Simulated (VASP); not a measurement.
# Zr in VASP: single point with PBEsol+D3(BJ)

Aim: the single point of Zr with PBEsol+D3(BJ).

All numbers are computed with VASP 6.6.1; they aren't measurements. Logs are shortened: lines on timing, memory, paths and dates and some standing lists are left out, and cuts for length are marked.

## Step 1: The cell of the first run

The cell holds a slab with vacuum, 3 atoms: a = 3.240 Å, b = 3.240 Å, c = 25.289 Å, α = 90.00°, β = 90.00°, γ = 120.00°.

## Step 2: Single point, PBEsol+D3(BJ)

Contents of INCAR:

```
SYSTEM = Zr
ALGO = Normal
DIPOL = 0.5 0.5 0.371
EDIFF = 1E-6
ENCUT = 400
GGA = PS
GGA_COMPAT = .FALSE.
IDIPOL = 3
ISIF = 2
ISMEAR = 1
IVDW = 12
LASPH = .TRUE.
LCHARG = .FALSE.
LDIPOL = .TRUE.
LREAL = .FALSE.
LWAVE = .FALSE.
NBANDS = 25
NELM = 120
NELMDL = -8
PREC = Accurate
SIGMA = 0.1
```

Contents of KPOINTS:

```
k-points
0
G
  12 12 1
  0 0 0
```

Contents of POSCAR:

```
Zr
1.0
    3.2404416775      0.0000000000      0.0000000000
   -1.6202208388      2.8063048122      0.0000000000
    0.0000000000      0.0000000000     25.2891205146
Zr
3
Direct
    0.3333333333      0.6666666667      0.2767988707
    0.6666666667      0.3333333333      0.3695470709
    0.3333333333      0.6666666667      0.4678328067
```

Potentials or basis: VASP PAW PBE potentials, release 64 (Zr_sv).

Launch:

```sh
> cat potpaw_PBE.64/Zr_sv/POTCAR > POTCAR
> mpirun -np 1 vasp_std > vasp.out
```

OUTCAR:

```text
SYSTEM = Zr
   EDIFF = 1E-6
   ENCUT = 400
   GGA = PS
   ISIF = 2
   ISMEAR = 1
   IVDW = 12
   LASPH = .TRUE.
   LREAL = .FALSE.
   NELM = 120
   NELMDL = -8
   PREC = Accurate
 IVDW          = 12

 ion  position               nearest neighbor table
   1  0.333  0.667  0.277-   2 3.00   2 3.00   2 3.00
   2  0.667  0.333  0.370-   1 3.00   1 3.00   1 3.00   3 3.11   3 3.11   3 3.11
   3  0.333  0.667  0.468-   2 3.11   2 3.11   2 3.11

  LATTYP: Found a hexagonal cell.
 ALAT       =     3.2404416775
 C/A-ratio  =     7.8042202365

  Lattice vectors:

 A1 = (   3.2404416775,   0.0000000000,   0.0000000000)
 A2 = (  -1.6202208388,   2.8063048122,   0.0000000000)
 A3 = (   0.0000000000,   0.0000000000,  25.2891205146)

Analysis of symmetry for initial positions (statically):
=====================================================================
 Subroutine PRICEL returns:
 Original cell was already a primitive cell.

 Routine SETGRP: Setting up the symmetry group for a
 hexagonal supercell.

 Subroutine GETGRP returns: Found  6 space group operations
 (whereof  6 operations were pure point group operations)
 out of a pool of 24 trial point group operations.

The static configuration has the point symmetry C_3v.

Analysis of symmetry for dynamics (positions and initial velocities):
=====================================================================
 Subroutine PRICEL returns:
 Original cell was already a primitive cell.

 Routine SETGRP: Setting up the symmetry group for a
 hexagonal supercell.

 Subroutine GETGRP returns: Found  6 space group operations
 (whereof  6 operations were pure point group operations)
 out of a pool of 24 trial point group operations.

The dynamic configuration has the point symmetry C_3v.

 Subroutine INISYM returns: Found  6 space group operations
 (whereof  6 operations are pure point group operations),
 and found     1 'primitive' translations

----------------------------------------------------------------------------------------

                                     Primitive cell

  volume of cell :     229.9708

  direct lattice vectors                    reciprocal lattice vectors
     3.240441677  0.000000000  0.000000000     0.308599907  0.178170239  0.000000000
    -1.620220839  2.806304812  0.000000000     0.000000000  0.356340479  0.000000000
     0.000000000  0.000000000 25.289120515     0.000000000  0.000000000  0.039542696

  length of vectors
     3.240441677  3.240441678 25.289120515     0.356340479  0.356340479  0.039542696

  position of ions in fractional coordinates (direct lattice)
     0.333333333  0.666666667  0.276798871
[... 82 lines left out ...]
   POTIM  = 0.5000    time-step for ionic-motion
   TEBEG  =    0.0;   TEEND  =   0.0 temperature during run
   PSTRESS=    0.0 pullay stress
   NELECT =      36.0000    total number of electrons
   NUPDOWN=      -1.0000    fix difference up-down
   EMIN   =  10.00;   EMAX   =-10.00  energy-range for DOS
   EFERMI =   0.00;   METHOD = LEGACY
   ISMEAR =     1;   SIGMA  =   0.10  broadening in eV -4-tet -1-fermi 0-gaus
   EFERMI_NEDOS =   21; number of points for ismear=-14 and -15
   IALGO  =     38    algorithm
   IMIX   =      4    mixing-type and parameters
     AMIX     =   0.40;   BMIX     =  1.00
     AMIX_MAG =   1.60;   BMIX_MAG =  1.00
  volume/ion in A,a.u.               =      76.66       517.31
  Fermi-wavevector in a.u.,A,eV,Ry     =   0.882304  1.667312 10.591587  0.778460
  Thomas-Fermi vector in A             =   2.002917
   LORBIT       =      0    0 simple, 1 ext, 2 COOP (PROOUT), +10 PAW based schemes
   GGA     = PS    functional components
   LHFCALC =     F    Hartree Fock is set to
   AEXX    =    0.0000 exact exchange contribution
   IVDW    =    12    specifies the selected vdW correction
   LEPSILON=     F    determine dielectric tensor
   LRPA    =     F    only Hartree local field effects (RPA)
 non-spin polarized calculation
 Methfessel and Paxton  Order N= 1 SIGMA  =   0.10
  energy-cutoff  :      400.00
  volume of cell :      229.97
 maximum number of plane-waves:      4196
 NGX is ok and might be reduce to    24

 dipolmoment           0.000000      0.000000      0.009539 electrons x Angstroem

 number of electron      36.0000001 magnetization

 dipolmoment           0.000000      0.000000     -0.004510 electrons x Angstroem

 Free energy of the ion-electron system (eV)
  ---------------------------------------------------
  ext. energy  EPLUGINS =         0.00000000
  ---------------------------------------------------
  free energy    TOTEN  =       -25.22478509 eV

  energy without entropy =      -25.22327534  energy(sigma->0) =      -25.22428184

 E-fermi :  -0.2060     XC(G=0):  -4.1469

 val. band max:       -0.2174387604   @ k =   0.0833   0.0000   0.0000
 cond. band min:      -0.2044822534   @ k =   0.2500  -0.0000   0.0000
 fundamental gap:      0.0129565070
 Fermi energy:        -0.2059554176

 k-point     1 :       0.0000    0.0000    0.0000
  band No.  band energies     occupation
      1     -49.0247      2.00000
      2     -48.9712      2.00000
      3     -48.4599      2.00000
      4     -27.4166      2.00000
      5     -27.1467      2.00000
      6     -26.6865      2.00000
[... 521 lines left out ...]
     24       3.2621      0.00000
     25       3.5965      0.00000

------------------------ aborting loop because EDIFF is reached ----------------------------------------

 vacuum level on the upper side and lower side of the slab       (xc-potential included)        -0.051         0.036

 Edisp (eV)   -1.09648

 E8    (eV) :    -0.8279

  FORCE on cell =-STRESS in cart. coord.  units (eV):
  Direction    XX          YY          ZZ          XY          YZ          ZX
  --------------------------------------------------------------------------------------
  -------------------------------------------------------------------------------------
  Total      -4.10285    -4.10285    -0.10979     0.00000     0.00000     0.00000
  in kB     -28.58400   -28.58400    -0.76487     0.00000     0.00000     0.00000
  external pressure =      -19.31 kB  Pullay stress =        0.00 kB

 VOLUME and BASIS-vectors are now :
 -----------------------------------------------------------------------------
  energy-cutoff  :      400.00
  volume of cell :      229.97
      direct lattice vectors                 reciprocal lattice vectors
     3.240441677  0.000000000  0.000000000     0.308599907  0.178170239  0.000000000
    -1.620220839  2.806304812  0.000000000     0.000000000  0.356340479  0.000000000
     0.000000000  0.000000000 25.289120515     0.000000000  0.000000000  0.039542696

 POSITION                                       TOTAL-FORCE (eV/Angst)
 -----------------------------------------------------------------------------------
     -0.00000      1.87087      7.00000        -0.000000      0.000000     -0.255325
      1.62022      0.93543      9.34552        -0.000000      0.000000      0.488664
     -0.00000      1.87087     11.83108         0.000000     -0.000000     -0.233338
 -----------------------------------------------------------------------------------
    total drift:                                0.000000     -0.000000     -0.000079

  FREE ENERGIE OF THE ION-ELECTRON SYSTEM (eV)
  ---------------------------------------------------
  free  energy   TOTEN  =       -26.3212699596 eV

  energy  without entropy=      -26.3197602087  energy(sigma->0) =      -26.32076671

 vacuum level on the upper side and lower side of the slab         4.012         4.102
```

Wall time 2.4 min (1 thread of Intel Xeon 8481C, shared host); peak memory 0.3 GiB.

What came out:

```
Free energy                : -26.3213 eV
Largest force              : 0.489 eV/Å
Band gap on the k mesh     : zero (bands 18 and 19 overlap by 1.09 eV)
Dispersion energy per atom : -0.365 eV
```

Forces in eV/Å, atoms in the order of the input:
```
Zr   0.000  0.000 -0.255
Zr   0.000  0.000  0.489
Zr   0.000  0.000 -0.233
```

Levels at points of the mesh, in eV from the Fermi level:
| k point | band 15 | band 16 | band 17 | band 18 | band 19 | band 20 | band 21 | band 22 |
| --- | --- | --- | --- | --- | --- | --- | --- | --- |
| (0.00, 0.00, 0.00) | -3.04 | -0.03 | 0.05 | 0.73 | 0.73 | 0.80 | 0.80 | 1.17 |
| (0.50, 0.00, 0.00) | -2.35 | -1.32 | -0.92 | 0.10 | 0.83 | 1.06 | 1.62 | 1.90 |

Caveat: the PAW data sets were made with another functional, which shifts forces and pressure a little.
